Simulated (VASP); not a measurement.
Here is a VASP 6.6.1 calculation.

The input INCAR:

```
PREC = Accurate
ENCUT = 520
EDIFF = 1E-7
ISMEAR = -1
SIGMA = 0.02
LREAL = F
LASPH = T
NELM = 100
ALGO = Normal
ISIF = 2
LWAVE = F
LCHARG = F
LDIPOL = T
IDIPOL = 3
DIPOL = 0.5 0.5 0.307
GGA = PE
NBANDS = 18
```

The input KPOINTS:

```
regular mesh
0
Gamma
  12 12 1
```

The input POSCAR:

```
PdSeO
1.0
    3.3791011233      0.0000000000      0.0000000000
   -1.6895505616      2.9263874148      0.0000000000
    0.0000000000      0.0000000000     29.3526821848
Pd O Se
1 1 1
Direct
    0.0000000000      0.0000000000      0.3116441394
    0.3333333333      0.6666666667      0.3434221210
    0.6666666667      0.3333333333      0.2647815351
```

Potentials or basis: VASP PAW PBE potentials, release 64 (Pd, O, Se).

Run with:

```console
$ cat potpaw_PBE.64/Pd/POTCAR potpaw_PBE.64/O/POTCAR potpaw_PBE.64/Se/POTCAR > POTCAR
$ mpirun -np 1 vasp_std > vasp.out
```

**Question.** Predict the band gap on the k mesh.

**Answer.** 0.39 eV (least direct gap 1.01 eV).

**Question.** What does it give for the largest force?

**Answer.** 0.303 eV/Å.

Forces in eV/Å, atoms in the order of the input:
```
Pd   0.000  0.000  0.059
O    0.000  0.000  0.245
Se   0.000  0.000 -0.303
```

Caveat: semilocal functionals underestimate gaps, and a narrow one can read as zero.

Time and hardware: the PBE single point behind this (3 atoms in its input) took 1.9 min on one MPI rank of Intel Xeon 6975P-C (Granite Rapids). The host was shared with other jobs, which can slow a run.
